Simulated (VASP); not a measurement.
# SiO2 (Ama2) in VASP: single point with PBE

Aim: the single point of SiO2 with PBE.

Everything below comes from runs of VASP 6.6.1. Logs are shortened: lines on timing, memory, paths and dates and some standing lists are left out, and cuts for length are marked.

## 1. The cell of the first run

It takes space group Ama2 (No. 40, orthorhombic). Conventional cell: a = 8.277 Å, b = 8.809 Å, c = 4.962 Å, α = 90.00°, β = 90.00°, γ = 90.00°. Si (site symmetry 1) has 4 O at 1.61 Å within 2.1 Å. O (site symmetry 2) has 2 Si at 1.61 Å within 2.1 Å. O (site symmetry 1) has 2 Si at 1.61 Å within 2.1 Å. Within 2.1 Å of O (site symmetry m) lie 2 Si at 1.61 Å.

## 2. Single point, PBE

File INCAR:

```
PREC     = Accurate       # precision mode
ENCUT    = 600            # plane-wave cutoff, eV
EDIFF    = 1E-6           # SCF threshold, eV
ISMEAR   = 0              # smearing method
SIGMA    = 0.1            # smearing width, eV
LREAL    = F              # projectors in reciprocal space
LASPH    = T              # aspherical terms in the spheres
NELM     = 120            # most SCF steps
ALGO     = Normal         # electronic algorithm
ISIF     = 2              # what is computed and relaxed
LWAVE    = F              # write WAVECAR
LCHARG   = F              # write CHGCAR
GGA      = PE             # functional
NBANDS   = 44             # bands
GGA_COMPAT= F
```

File KPOINTS:

```
regular mesh
0
Gamma
  2 4 4
```

File POSCAR:

```
SiO2
1.0
    8.2770600300      0.0000000000      0.0000000000
    0.0000000000      4.4043379700      2.4810154021
    0.0000000000     -4.4043379700      2.4810154021
Si O
4 8
Direct
    0.9373290600      0.6686734800      0.3402365700
    0.4373290600      0.3402365700      0.6686734800
    0.5626709400      0.6686734800      0.3402365700
    0.0626709400      0.3402365700      0.6686734800
    0.0000000000      0.6034167800      0.6034167800
    0.5433197300      0.0319278800      0.4653255300
    0.2500000000      0.2612319900      0.5736125200
    0.4566802700      0.4653255300      0.0319278800
    0.7500000000      0.5736125200      0.2612319900
    0.0433197300      0.4653255300      0.0319278800
    0.5000000000      0.6034167800      0.6034167800
    0.9566802700      0.0319278800      0.4653255300
```

Potentials or basis: VASP PAW PBE potentials, release 64 (Si, O).

Command:

```bash
$ cat potpaw_PBE.64/Si/POTCAR potpaw_PBE.64/O/POTCAR > POTCAR
$ mpirun -np 1 vasp_std > vasp.out
```

OUTCAR:

```text
PREC = Accurate
   ENCUT = 600
   EDIFF = 1E-6
   ISMEAR = 0
   LREAL = F
   LASPH = T
   NELM = 120
   ISIF = 2
   GGA = PE

 ion  position               nearest neighbor table
   1  0.937  0.669  0.340-  12 1.61  10 1.61   9 1.61   5 1.61   4 3.07   4 3.08   4 3.08   3 3.10

   2  0.437  0.340  0.669-   8 1.61   6 1.61   7 1.61  11 1.61   3 3.07   3 3.08   3 3.08   4 3.10

   3  0.563  0.669  0.340-   6 1.61   8 1.61   9 1.61  11 1.61   2 3.07   2 3.08   2 3.08   1 3.10

   4  0.063  0.340  0.669-  10 1.61  12 1.61   7 1.61   5 1.61   1 3.07   1 3.08   1 3.08   2 3.10

   5  0.000  0.603  0.603-   1 1.61   4 1.61
   6  0.543  0.032  0.465-   3 1.61   2 1.61
   7  0.250  0.261  0.574-   2 1.61   4 1.61
   8  0.457  0.465  0.032-   2 1.61   3 1.61
   9  0.750  0.574  0.261-   1 1.61   3 1.61
  10  0.043  0.465  0.032-   4 1.61   1 1.61
  11  0.500  0.603  0.603-   2 1.61   3 1.61
  12  0.957  0.032  0.465-   1 1.61   4 1.61

  LATTYP: Found a base centered orthorhombic cell.
 ALAT       =     4.9620308042
 B/A-ratio  =     1.7752158920
 C/A-ratio  =     1.6680791306

  Lattice vectors:

 A1 = (   0.0000000000,   4.4043379700,   2.4810154021)
 A2 = (   0.0000000000,  -4.4043379700,   2.4810154021)
 A3 = (   8.2770600300,   0.0000000000,   0.0000000000)

Analysis of symmetry for initial positions (statically):
=====================================================================
 Subroutine PRICEL returns:
 Original cell was already a primitive cell.

 Routine SETGRP: Setting up the symmetry group for a
 base centered orthorhombic supercell.

 Subroutine GETGRP returns: Found  4 space group operations
 (whereof  2 operations were pure point group operations)
 out of a pool of  8 trial point group operations.

The static configuration has the point symmetry C_2 .
 The point group associated with its full space group is C_2v.

Analysis of symmetry for dynamics (positions and initial velocities):
=====================================================================
 Subroutine PRICEL returns:
 Original cell was already a primitive cell.

 Routine SETGRP: Setting up the symmetry group for a
 base centered orthorhombic supercell.

 Subroutine GETGRP returns: Found  4 space group operations
 (whereof  2 operations were pure point group operations)
 out of a pool of  8 trial point group operations.

The dynamic configuration has the point symmetry C_2 .
 The point group associated with its full space group is C_2v.

 Subroutine INISYM returns: Found  4 space group operations
 (whereof  2 operations are pure point group operations),
 and found     1 'primitive' translations

----------------------------------------------------------------------------------------

                                     Primitive cell

  volume of cell :     180.8907

  direct lattice vectors                    reciprocal lattice vectors
     8.277060030  0.000000000  0.000000000     0.120815845  0.000000000  0.000000000
     0.000000000  4.404337970  2.481015402     0.000000000  0.113524440  0.201530389
     0.000000000 -4.404337970  2.481015402     0.000000000 -0.113524440  0.201530389

  length of vectors
     8.277060030  5.055059879  5.055059879     0.120815845  0.231305634  0.231305634

  position of ions in fractional coordinates (direct lattice)
     0.937329060  0.668673480  0.340236570
     0.437329060  0.340236570  0.668673480
     0.562670940  0.668673480  0.340236570
     0.062670940  0.340236570  0.668673480
     0.000000000  0.603416780  0.603416780
     0.543319730  0.031927880  0.465325530
     0.250000000  0.261231990  0.573612520
     0.456680270  0.465325530  0.031927880
     0.750000000  0.573612520  0.261231990
     0.043319730  0.465325530  0.031927880
     0.500000000  0.603416780  0.603416780
     0.956680270  0.031927880  0.465325530

  ion indices of the primitive-cell ions
   primitive index   ion index
                 1           1
                 2           2
                 3           3
                 4           4
                 5           5
                 6           6
                 7           7
                 8           8
                 9           9
                10          10
                11          11
                12          12

----------------------------------------------------------------------------------------

 KPOINTS: regular mesh

Automatic generation of k-mesh.
 Grid dimensions read from file:
 generate k-points for:    2    4    4

 Generating k-lattice:

  Cartesian coordinates                     Fractional coordinates (reciprocal lattice)
     0.060407922  0.000000000  0.000000000     0.500000000  0.000000000  0.000000000
     0.000000000  0.028381110  0.050382597     0.000000000  0.250000000  0.000000000
     0.000000000 -0.028381110  0.050382597     0.000000000  0.000000000  0.250000000

  Length of vectors
     0.060407922  0.057826408  0.057826408

  Shift w.r.t. Gamma in fractional coordinates (k-lattice)
     0.000000000  0.000000000  0.000000000

 Subroutine IBZKPT returns following result:
 ===========================================

 Found     14 irreducible k-points:

 Following reciprocal coordinates:
            Coordinates               Weight
  0.000000  0.000000  0.000000      1.000000
  0.500000  0.000000  0.000000      1.000000
  0.000000  0.250000  0.000000      4.000000
  0.500000  0.250000  0.000000      4.000000
  0.000000  0.500000  0.000000      2.000000
  0.500000  0.500000  0.000000      2.000000
  0.000000  0.250000  0.250000      2.000000
  0.500000  0.250000  0.250000      2.000000
  0.000000  0.500000  0.250000      4.000000
  0.500000  0.500000  0.250000      4.000000
  0.000000 -0.250000  0.250000      2.000000
  0.500000 -0.250000  0.250000      2.000000
  0.000000  0.500000  0.500000      1.000000
  0.500000  0.500000  0.500000      1.000000
   k-points           NKPTS =     14   k-points in BZ     NKDIM =     14   number of bands    NBANDS=     44
   number of dos      NEDOS =    301   number of ions     NIONS =     12
   total plane-waves  NPLWV = 112000
   dimension x,y,z NGX =    70 NGY =   40 NGZ =   40
   dimension x,y,z NGXF=   140 NGYF=   80 NGZF=   80
   ions per type =               4   8
   NGX,Y,Z   is equivalent  to a cutoff of  14.06, 13.15, 13.15 a.u.
   NGXF,Y,Z  is equivalent  to a cutoff of  28.12, 26.31, 26.31 a.u.
 SYSTEM =  unknown system
   PREC   = accura    normal or accurate (medium, high low for compatibility)
   ISTART =      0    job   : 0-new  1-cont  2-samecut
   ICHARG =      2    charge: 1-file 2-atom 10-const
   ISPIN  =      1    spin polarized calculation?
   LNONCOLLINEAR =      F non collinear calculations
   LSORBIT =      F    spin-orbit coupling
   LASPH  =      T    aspherical Exc in radial PAW
   ENCUT  =  600.0 eV  44.10 Ry    6.64 a.u.  16.53 10.10 10.10*2*pi/ulx,y,z
   NELM   =    120;   NELMIN=  2; NELMDL= -5     # of ELM steps
   EDIFF  = 0.1E-05   stopping-criterion for ELM
   LREAL  =      F    real-space projection
   EDIFFG = 0.1E-04   stopping-criterion for IOM
   NSW    =      0    number of steps for IOM
   IBRION =     -1    ionic relax: 0-MD 1-quasi-New 2-CG
   NFREE  =      0    steps in history (QN), initial steepest desc. (CG)
   ISIF   =      2    stress and relaxation
   ISYM   =      2    0-nonsym 1-usesym 2-fastsym
   POTIM  = 0.5000    time-step for ionic-motion
   TEBEG  =    0.0;   TEEND  =   0.0 temperature during run
   PSTRESS=    0.0 pullay stress
   NELECT =      64.0000    total number of electrons
   NUPDOWN=      -1.0000    fix difference up-down
   EMIN   =  10.00;   EMAX   =-10.00  energy-range for DOS
   EFERMI =   0.00;   METHOD = LEGACY
   ISMEAR =     0;   SIGMA  =   0.10  broadening in eV -4-tet -1-fermi 0-gaus
   EFERMI_NEDOS =   21; number of points for ismear=-14 and -15
   IALGO  =     38    algorithm
   IMIX   =      4    mixing-type and parameters
     AMIX     =   0.40;   BMIX     =  1.00
     AMIX_MAG =   1.60;   BMIX_MAG =  1.00
  volume/ion in A,a.u.               =      15.07       101.73
  Fermi-wavevector in a.u.,A,eV,Ry     =   1.157878  2.188072 18.241075  1.340681
  Thomas-Fermi vector in A             =   2.294485
   LORBIT       =      0    0 simple, 1 ext, 2 COOP (PROOUT), +10 PAW based schemes
   GGA     = PE    functional components
   LHFCALC =     F    Hartree Fock is set to
   AEXX    =    0.0000 exact exchange contribution
   IVDW    =     0    specifies the selected vdW correction
   LEPSILON=     F    determine dielectric tensor
   LRPA    =     F    only Hartree local field effects (RPA)
 non-spin polarized calculation
 Gauss-broadening in eV      SIGMA  =   0.10
  energy-cutoff  :      600.00
  volume of cell :      180.89
 maximum number of plane-waves:      6064
 NGX is ok and might be reduce to    70
   NGX = 33   NGY = 21   NGZ = 21

 number of electron      64.0000015 magnetization

 Free energy of the ion-electron system (eV)
  ---------------------------------------------------
  ext. energy  EPLUGINS =         0.00000000
  ---------------------------------------------------
  free energy    TOTEN  =       -94.91464970 eV

  energy without entropy =      -94.91464970  energy(sigma->0) =      -94.91464970

 E-fermi :   0.1197     XC(G=0):  -8.1203

 val. band max:       -0.3734255969   @ k =   0.0000   0.0000   0.0000
 cond. band min:       5.4292448645   @ k =   0.0000   0.0000   0.0000
 fundamental gap:      5.8026704614
 Fermi energy:         0.1197009585

 k-point     1 :       0.0000    0.0000    0.0000
  band No.  band energies     occupation
      1     -19.6917      2.00000
      2     -19.2547      2.00000
      3     -18.2670      2.00000
      4     -17.6277      2.00000
      5     -17.6255      2.00000
      6     -17.5879      2.00000
[... 36 lines left out ...]
     43      11.3103      0.00000
     44      11.3594      0.00000

 k-point     2 :       0.5000    0.0000    0.0000
  band No.  band energies     occupation
      1     -19.5153      2.00000
      2     -19.5153      2.00000
      3     -17.8982      2.00000
      4     -17.8982      2.00000
      5     -17.6093      2.00000
      6     -17.6093      2.00000
[... 36 lines left out ...]
     43      11.1283      0.00000
     44      11.1283      0.00000

 k-point     3 :       0.0000    0.2500    0.0000
  band No.  band energies     occupation
      1     -19.5304      2.00000
      2     -19.0803      2.00000
      3     -18.4659      2.00000
      4     -17.8505      2.00000
      5     -17.6408      2.00000
      6     -17.6353      2.00000
[... 36 lines left out ...]
     43      11.0919      0.00000
     44      11.1611      0.00000

 k-point     4 :       0.5000    0.2500    0.0000
  band No.  band energies     occupation
      1     -19.3598      2.00000
      2     -19.3583      2.00000
      3     -18.1134      2.00000
      4     -18.1121      2.00000
      5     -17.6316      2.00000
      6     -17.6246      2.00000
[... 412 lines left out ...]
     43      10.8423      0.00000
     44      10.8423      0.00000

 k-point    13 :       0.0000    0.5000    0.5000
  band No.  band energies     occupation
      1     -19.2517      2.00000
      2     -18.7831      2.00000
      3     -18.7569      2.00000
      4     -18.2658      2.00000
      5     -17.6647      2.00000
      6     -17.6419      2.00000
[... 36 lines left out ...]
     43      11.3437      0.00000
     44      11.4690      0.00000

 k-point    14 :       0.5000    0.5000    0.5000
  band No.  band energies     occupation
      1     -19.1110      2.00000
      2     -19.1110      2.00000
      3     -18.4217      2.00000
      4     -18.4217      2.00000
      5     -17.6316      2.00000
      6     -17.6316      2.00000
[... 36 lines left out ...]
     43      11.2523      0.00000
     44      11.2526      0.00000

------------------------ aborting loop because EDIFF is reached ----------------------------------------

  FORCE on cell =-STRESS in cart. coord.  units (eV):
  Direction    XX          YY          ZZ          XY          YZ          ZX
  --------------------------------------------------------------------------------------
  -------------------------------------------------------------------------------------
  Total        4.8660152      4.8000164      5.0562165      0.0000000      0.0000000      0.0000000
  in kB       43.0990643     42.5145027     44.7837075      0.0000000      0.0000000      0.0000000
  external PRESSURE =      43.4657581 kB  Pullay stress =       0.0000000 kB

 VOLUME and BASIS-vectors are now :
 -----------------------------------------------------------------------------
  energy-cutoff  :      600.00
  volume of cell :      180.89
      direct lattice vectors                 reciprocal lattice vectors
     8.277060030  0.000000000  0.000000000     0.120815845  0.000000000  0.000000000
     0.000000000  4.404337970  2.481015402     0.000000000  0.113524440  0.201530389
     0.000000000 -4.404337970  2.481015402     0.000000000 -0.113524440  0.201530389

 POSITION                                       TOTAL-FORCE (eV/Angst)
 -----------------------------------------------------------------------------------
      7.75833      1.44655      2.50312        -0.007967      0.007195     -0.003197
      3.61980     -1.44655      2.50312        -0.007967     -0.007195     -0.003197
      4.65726      1.44655      2.50312         0.007967      0.007195     -0.003197
      0.51873     -1.44655      2.50312         0.007967     -0.007195     -0.003197
      0.00000      0.00000      2.99417         0.000000      0.000000      0.266943
      4.49709     -1.90883      1.23369         0.190593      0.171404     -0.013157
      2.06927     -1.37583      2.07126         0.000000      0.022139     -0.234235
      3.77997      1.90883      1.23369        -0.190593     -0.171404     -0.013157
      6.20780      1.37583      2.07126         0.000000     -0.022139     -0.234235
      0.35856      1.90883      1.23369         0.190593     -0.171404     -0.013157
      4.13853      0.00000      2.99417         0.000000      0.000000      0.266943
      7.91850     -1.90883      1.23369        -0.190593      0.171404     -0.013157
 -----------------------------------------------------------------------------------
    total drift:                                0.000000     -0.000000     -0.000736

  FREE ENERGIE OF THE ION-ELECTRON SYSTEM (eV)
  ---------------------------------------------------
  free  energy   TOTEN  =       -94.9146496997 eV

  energy  without entropy=      -94.9146496997  energy(sigma->0) =      -94.91464970
```

It took 4.1 min on 1 thread of Oxide Virtual Turin-like, shared host; peak memory 0.32 GiB.

What came out:

```yaml
Free_energy: -94.9146 eV
Pressure: 4.3 GPa
Largest_force: 0.267 eV/Å
Band_gap_on_the_k_mesh: 5.80 eV
```

Forces in eV/Å, atoms in the order of the input:
```
Si  -0.008  0.007 -0.003
Si  -0.008 -0.007 -0.003
Si   0.008  0.007 -0.003
Si   0.008 -0.007 -0.003
O    0.000  0.000  0.267
O    0.191  0.171 -0.013
O    0.000  0.022 -0.234
O   -0.191 -0.171 -0.013
O    0.000 -0.022 -0.234
O    0.191 -0.171 -0.013
O    0.000  0.000  0.267
O   -0.191  0.171 -0.013
```

Caveat: the cell stands under pressure.
